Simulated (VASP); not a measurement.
The system is CsH.

```
CELL_PARAMETERS angstrom
0.00000 3.49517 3.49517
3.49517 0.00000 3.49517
3.49517 3.49517 0.00000
ATOMIC_POSITIONS crystal
Cs 0.00000 0.00000 0.00000
H 0.25000 0.25000 0.25000
```

Base run:

```yaml
Program: VASP 6.6.1
Functional: PBEsol
Dispersion: D4
Potentials_or_basis: VASP PAW PBE potentials, release 64 (Cs_sv, H)
Cutoff: 500 eV
k_mesh: 4 × 4 × 4
Occupations: gaussian, width 0.01 eV
Spin: no spin polarisation
```

Its results: band gap on the k mesh 2.77 eV (least direct gap 2.81 eV); pressure -0.7 GPa.

Task: After a change of settings the same cell gave: band gap on the k mesh 3.14 eV (least direct gap 3.17 eV); pressure -0.1 GPa. Which change was it?
A. functional from PBEsol to PBE-based screened hybrid with 10 % exact exchange; dispersion from D4 to none; cutoff from 500 eV to 400 eV
B. functional from PBEsol to PBE-based screened hybrid with 20 % exact exchange; dispersion from D4 to none; cutoff from 500 eV to 400 eV
C. dispersion from D4 to none; occupations from gaussian, width 0.01 eV to methfessel-paxton, width 0.05 eV

Result: A.

Caveats: the structure was generated, so it needn't be the stable form of CsH; the PAW data sets were made with another functional, which shifts forces and pressure a little; spin-orbit coupling is left out, which moves the levels of the heavy elements.

Time and hardware: 4 timed runs behind this (inputs of 2 atoms) needed 16 s to 6.9 min of wall time each, on one MPI rank of Intel Xeon 8481C. For example: PBEsol+D4 single point, 16 s; PBEsol single point, 20 s. Launch command: `mpirun -np 1 vasp_std > vasp.out`. Each time covers all that its run computed. The hosts were shared, so the times are rough.
